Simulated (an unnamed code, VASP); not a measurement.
Zr3ZnN2 in VASP and in the unnamed code

```
Zr Zn N
1.0
     2.86252   -6.14683    0.00000
     2.86252    6.14683    0.00000
     0.00000    0.00000    3.07745
Zr Zn N
3 1 2
Direct
  0.78740 0.21260 0.00000
  0.21260 0.78740 0.00000
  0.50000 0.50000 0.50000
  0.00000 0.00000 0.00000
  0.50000 0.00000 0.50000
  0.00000 0.50000 0.50000
```

Change from the starting cell: species swapped into the LaAl2Cu3 type (Cmmm, No. 65).

Alike in both runs: functional PBE; k mesh 4 × 4 × 6; occupations gaussian, width 0.1 eV; no spin polarisation.

The unnamed code relaxed the structure, and its values are those at the end. VASP's run is a single point on that final structure, the one shown.

|  | VASP | unnamed code |
| --- | --- | --- |
| version | VASP 6.6.1 | unnamed code |
| potentials or method | VASP PAW PBE potentials, release 64 (Zr_sv, Zn, N) | scalar-relativistic, plane waves, PAW |
| plane-wave cutoff (eV) | 600 | 420 |
| valence electrons in the cell | 58 | 58 |

|  | VASP | unnamed code | unnamed code less VASP |
| --- | --- | --- | --- |
| gap on the k mesh at the Fermi level (eV) | none | none | - |
| pressure (GPa) | 0.2 | 0.1 | -0.10 |

A gap of «none» marks a metal or a gap that the smearing closes.

Run times:

- unnamed code: 55 s of wall time on 1 thread of an Arm Neoverse V1, started by `dft run input.yaml --threads 1 --pin off --max-ram 2560MiB --backend cpu --events-out ev --progress --plain --runs-dir out`.

Each run was timed once on a host shared with other jobs, which can slow it. The unnamed code's time covers its whole relaxation, of 7 steps. The unnamed code was a development build.
